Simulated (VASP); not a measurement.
# CaH3 (P-3m1) in VASP: single point with PBE

Aim: the single point of CaH3 with PBE.

All numbers are computed with VASP 6.6.1; they aren't measurements. Logs are shortened: lines on timing, memory, paths and dates and some standing lists are left out, and cuts for length are marked.

### Step 1. The cell of the first run

The structure is trigonal, space group P-3m1 (No. 164). Conventional cell: a = 3.978 Å, b = 3.978 Å, c = 4.367 Å, α = 90.00°, β = 90.00°, γ = 120.00°. Ca (site symmetry -3m) has 8 H at 2.18 to 2.30 Å within 2.9 Å. H (site symmetry -3m) has 2 Ca at 2.18 Å within 2.9 Å. Within 3.1 Å of H (site symmetry 3m) lie 3 Ca at 2.30 Å and 6 H at 2.31 to 3.10 Å.

The cell was generated, and may not be a known phase.

### Step 2. Single point, PBE

The input, INCAR:

```
PREC = Accurate
ENCUT = 500
EDIFF = 1E-6
ISMEAR = 0
SIGMA = 0.1
LREAL = False
LASPH = True
NELM = 120
ALGO = Normal
ISIF = 2
LWAVE = False
LCHARG = False
GGA = PE
NBANDS = 14
GGA_COMPAT = False
```

The input, KPOINTS:

```
regular mesh
0
Gamma
  6 6 4
```

The input, POSCAR:

```
CaH3
1.0
    3.9784694874      0.0000000044      0.0000000000
   -1.9892347475      3.4454556420      0.0000000000
    0.0000000000      0.0000000000      4.3670359783
Ca H
1 3
Direct
    0.0000000000      0.0000000000      0.0000000000
    0.0000000000      0.0000000000      0.5000000000
    0.3333333333      0.6666666667      0.9753430999
    0.6666666667      0.3333333333      0.0246569001
```

Potentials or basis: VASP PAW PBE potentials, release 64 (Ca_sv, H).

Command:

```sh
$ cat potpaw_PBE.64/Ca_sv/POTCAR potpaw_PBE.64/H/POTCAR > POTCAR
$ mpirun -np 1 vasp_std > vasp.out
```

OUTCAR:

```text
PREC = Accurate
   ENCUT = 500
   EDIFF = 1E-6
   ISMEAR = 0
   LREAL = False
   LASPH = True
   NELM = 120
   ISIF = 2
   GGA = PE

 ion  position               nearest neighbor table
   1  0.000  0.000  0.000-
   2  0.000  0.000  0.500-
   3  0.333  0.667  0.975-
   4  0.667  0.333  0.025-

  LATTYP: Found a hexagonal cell.
 ALAT       =     3.9784694874
 C/A-ratio  =     1.0976673296

  Lattice vectors:

 A1 = (   3.9784694874,   0.0000000044,   0.0000000000)
 A2 = (  -1.9892347475,   3.4454556420,   0.0000000000)
 A3 = (   0.0000000000,   0.0000000000,   4.3670359783)

Analysis of symmetry for initial positions (statically):
=====================================================================
 Subroutine PRICEL returns:
 Original cell was already a primitive cell.

 Routine SETGRP: Setting up the symmetry group for a
 hexagonal supercell.

 Subroutine GETGRP returns: Found 12 space group operations
 (whereof 12 operations were pure point group operations)
 out of a pool of 24 trial point group operations.

The static configuration has the point symmetry D_3d.

Analysis of symmetry for dynamics (positions and initial velocities):
=====================================================================
 Subroutine PRICEL returns:
 Original cell was already a primitive cell.

 Routine SETGRP: Setting up the symmetry group for a
 hexagonal supercell.

 Subroutine GETGRP returns: Found 12 space group operations
 (whereof 12 operations were pure point group operations)
 out of a pool of 24 trial point group operations.

The dynamic configuration has the point symmetry D_3d.

 Subroutine INISYM returns: Found 12 space group operations
 (whereof 12 operations are pure point group operations),
 and found     1 'primitive' translations

----------------------------------------------------------------------------------------

                                     Primitive cell

  volume of cell :      59.8618

  direct lattice vectors                    reciprocal lattice vectors
     3.978469487  0.000000004  0.000000000     0.251352939  0.145118688  0.000000000
    -1.989234748  3.445455642  0.000000000    -0.000000000  0.290237374  0.000000000
     0.000000000  0.000000000  4.367035978     0.000000000  0.000000000  0.228988267

  length of vectors
[... 95 lines left out ...]
   PSTRESS=    0.0 pullay stress
   NELECT =      13.0000    total number of electrons
   NUPDOWN=      -1.0000    fix difference up-down
   EMIN   =  10.00;   EMAX   =-10.00  energy-range for DOS
   EFERMI =   0.00;   METHOD = LEGACY
   ISMEAR =     0;   SIGMA  =   0.10  broadening in eV -4-tet -1-fermi 0-gaus
   EFERMI_NEDOS =   21; number of points for ismear=-14 and -15
   IALGO  =     38    algorithm
   IMIX   =      4    mixing-type and parameters
     AMIX     =   0.40;   BMIX     =  1.00
     AMIX_MAG =   1.60;   BMIX_MAG =  1.00
  volume/ion in A,a.u.               =      14.97       100.99
  Fermi-wavevector in a.u.,A,eV,Ry     =   0.984025  1.859538 13.174592  0.968305
  Thomas-Fermi vector in A             =   2.115227
   LORBIT       =      0    0 simple, 1 ext, 2 COOP (PROOUT), +10 PAW based schemes
   GGA     = PE    functional components
   LHFCALC =     F    Hartree Fock is set to
   AEXX    =    0.0000 exact exchange contribution
   IVDW    =     0    specifies the selected vdW correction
   LEPSILON=     F    determine dielectric tensor
   LRPA    =     F    only Hartree local field effects (RPA)
 non-spin polarized calculation
 Gauss-broadening in eV      SIGMA  =   0.10
  energy-cutoff  :      500.00
  volume of cell :       59.86
 maximum number of plane-waves:      1544
 NGX is ok and might be reduce to    30

 number of electron      13.0000005 magnetization

 Free energy of the ion-electron system (eV)
  ---------------------------------------------------
  ext. energy  EPLUGINS =         0.00000000
  ---------------------------------------------------
  free energy    TOTEN  =       -11.26776635 eV

  energy without entropy =      -11.26249502  energy(sigma->0) =      -11.26513069

 E-fermi :  -1.9329     XC(G=0):  -7.3248

 val. band max:       -2.0183041720   @ k =   0.3333   0.0000   0.2500
 cond. band min:      -1.9309236669   @ k =   0.3333   0.0000   0.5000
 fundamental gap:      0.0873805051
 Fermi energy:        -1.9328960223

 k-point     1 :       0.0000    0.0000    0.0000
  band No.  band energies     occupation
      1     -40.4184      2.00000
      2     -21.4273      2.00000
      3     -21.4054      2.00000
      4     -21.4054      2.00000
      5      -6.0607      2.00000
      6      -2.8044      2.00000
      7       0.2444      0.00000
      8       3.1873      0.00000
      9       3.1873      0.00000
     10       5.1502      0.00000
     11       5.1502      0.00000
     12       5.4619      0.00000
     13       8.2227      0.00000
     14       8.8952      0.00000
[... 377 lines left out ...]
      1     -40.4060      2.00000
      2     -21.4940      2.00000
      3     -21.4940      2.00000
      4     -21.4608      2.00000
      5      -3.0348      2.00000
      6      -3.0348      2.00000
      7      -1.6558      0.00009
      8       2.4223      0.00000
      9       2.4223      0.00000
     10       4.5672      0.00000
     11       4.9343      0.00000
     12       6.1481      0.00000
     13       6.1481      0.00000
     14       8.2829      0.00000

------------------------ aborting loop because EDIFF is reached ----------------------------------------

  FORCE on cell =-STRESS in cart. coord.  units (eV):
  Direction    XX          YY          ZZ          XY          YZ          ZX
  --------------------------------------------------------------------------------------
  -------------------------------------------------------------------------------------
  Total       -0.1064677     -0.1064677     -0.1041860     -0.0000000      0.0000000     -0.0000000
  in kB       -2.8495674     -2.8495674     -2.7885003     -0.0000000      0.0000000     -0.0000000
  external PRESSURE =      -2.8292117 kB  Pullay stress =       0.0000000 kB

 VOLUME and BASIS-vectors are now :
 -----------------------------------------------------------------------------
  energy-cutoff  :      500.00
  volume of cell :       59.86
      direct lattice vectors                 reciprocal lattice vectors
     3.978469487  0.000000004  0.000000000     0.251352939  0.145118688  0.000000000
    -1.989234748  3.445455642  0.000000000    -0.000000000  0.290237374  0.000000000
     0.000000000  0.000000000  4.367035978     0.000000000  0.000000000  0.228988267

 POSITION                                       TOTAL-FORCE (eV/Angst)
 -----------------------------------------------------------------------------------
      0.00000      0.00000      0.00000        -0.000000      0.000000      0.000000
      0.00000      0.00000      2.18352        -0.000000      0.000000      0.000000
     -0.00000      2.29697      4.25936        -0.000000      0.000000     -0.004114
      1.98923      1.14849      0.10768         0.000000     -0.000000      0.004114
 -----------------------------------------------------------------------------------
    total drift:                                0.000000      0.000000      0.000000

  FREE ENERGIE OF THE ION-ELECTRON SYSTEM (eV)
  ---------------------------------------------------
  free  energy   TOTEN  =       -11.2677663492 eV

  energy  without entropy=      -11.2624950209  energy(sigma->0) =      -11.26513069
```

stdout:

```text
POSCAR found type information on POSCAR CaH
 POSCAR found :  2 types and       4 ions
 scaLAPACK will be used
 LDA part: xc-table for (Slater+PW92), standard interpolation
 POSCAR, INCAR and KPOINTS ok, starting setup
 FFT: planning ... GRIDC
 FFT: planning ... GRID_SOFT
 FFT: planning ... GRID
 WAVECAR not read
 entering main loop
```

Wall time 15 s (1 thread of Intel Xeon (Emerald Rapids), shared host); peak memory 0.17 GiB.

What came out:

```yaml
Free_energy: -11.2678 eV
Pressure: -0.3 GPa
Largest_force: 0.004 eV/Å
Band_gap_on_the_k_mesh: zero (an odd number of electrons rules out a gap without spin polarisation)
```

Forces on the atoms (eV/Å):
```
Ca   0.000  0.000  0.000
H    0.000  0.000  0.000
H    0.000  0.000 -0.004
H    0.000  0.000  0.004
```

Caveat: an odd number of electrons without spin polarisation forces a metal; a magnetic or distorted state may lie lower.

The gap in the log of VASP goes by the Fermi energy; the results here count the filled bands.